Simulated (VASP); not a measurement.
## HfN: relaxation of cell and atoms with PBEsol

HfN:

```xyz
4
Lattice="3.1475 0.0000 0.0000 -1.5738 2.7258 0.0000 0.0000 0.0000 5.4251" Properties=species:S:1:pos:R:3 pbc="T T T"
Hf    1.5738    0.9086    4.0688
Hf    0.0000    1.8172    1.3563
N     0.0000    0.0000    0.0000
N     0.0000    0.0000    2.7125
```

```yaml
Program: VASP 6.6.1
Task: relaxation of cell and atoms
Functional: PBEsol
Potentials_or_basis: VASP PAW PBE potentials, release 64 (Hf_pv, N)
Cutoff: 600 eV
k_mesh: 18 × 18 × 8
Occupations: gaussian, width 0.1 eV
Spin: no spin polarisation
Target_pressure: -2 GPa
Dipole_correction: no
Further_INCAR_settings: ALGO = Normal; EDIFF = 1e-06; IBRION = 2; EDIFFG = -0.008; NSW = 70; ISIF = 3
```

```yaml
Relaxed_volume: 11.41 Å³/atom
Relaxed_cell: a = 3.127 Å, b = 3.127 Å, c = 5.390 Å, α = 90.00°, β = 90.00°, γ = 120.00°
Space_group_after_relaxing_to_0.1_Å: P6_3/mmc (No. 194)
Energy_change_on_relaxing_the_run_minimises_the_enthalpy: -6.6 meV/atom
Ionic_steps: 3
Pressure_after_relaxing: -2.0 GPa
Band_gap_on_the_k_mesh: zero (bands 15 and 16 overlap by 2.35 eV)
```

Step by step:
```tsv
step	energy change (eV)	largest force (eV/Å)	pressure (GPa)	volume (Å³)
1	0.0000	0.0000	-7.25	46.55
2	0.0060	0.0000	8.80	44.02
3	-0.0264	0.0000	-2.05	45.65
```

Final structure:
```xyz
4
Lattice="3.1270 0.0000 0.0000 -1.5635 2.7081 0.0000 0.0000 0.0000 5.3902" Properties=species:S:1:pos:R:3 pbc="T T T"
Hf    1.5635    0.9027    4.0427
Hf    0.0000    1.8054    1.3476
N     0.0000    0.0000    5.3902
N     0.0000    0.0000    2.6951
```

Levels at points of the mesh, in eV from the Fermi level:
```tsv
k point	band 13	band 14	band 15	band 16	band 17	band 18
(0.00, 0.00, 0.00)	-3.59	-1.67	-0.60	0.73	0.73	1.11
(0.50, 0.00, 0.00)	-3.25	-2.82	-2.38	2.52	2.79	4.49
(0.00, 0.00, 0.50)	-4.41	-4.41	1.91	1.91	2.96	2.96
(0.50, 0.00, 0.50)	-4.49	-4.49	-0.25	-0.25	4.79	4.79
```

It took 5.3 min on 1 thread of Intel(R) Xeon(R) Platinum 8488C (Sapphire Rapids) (shared host), peak memory 0.33 GiB.

Caveat: the cell is relaxed towards a set pressure, so the run minimises the enthalpy, not the energy; the PAW data sets were made with another functional, which shifts forces and pressure a little; spin-orbit coupling is left out, which moves the levels of the heavy elements.
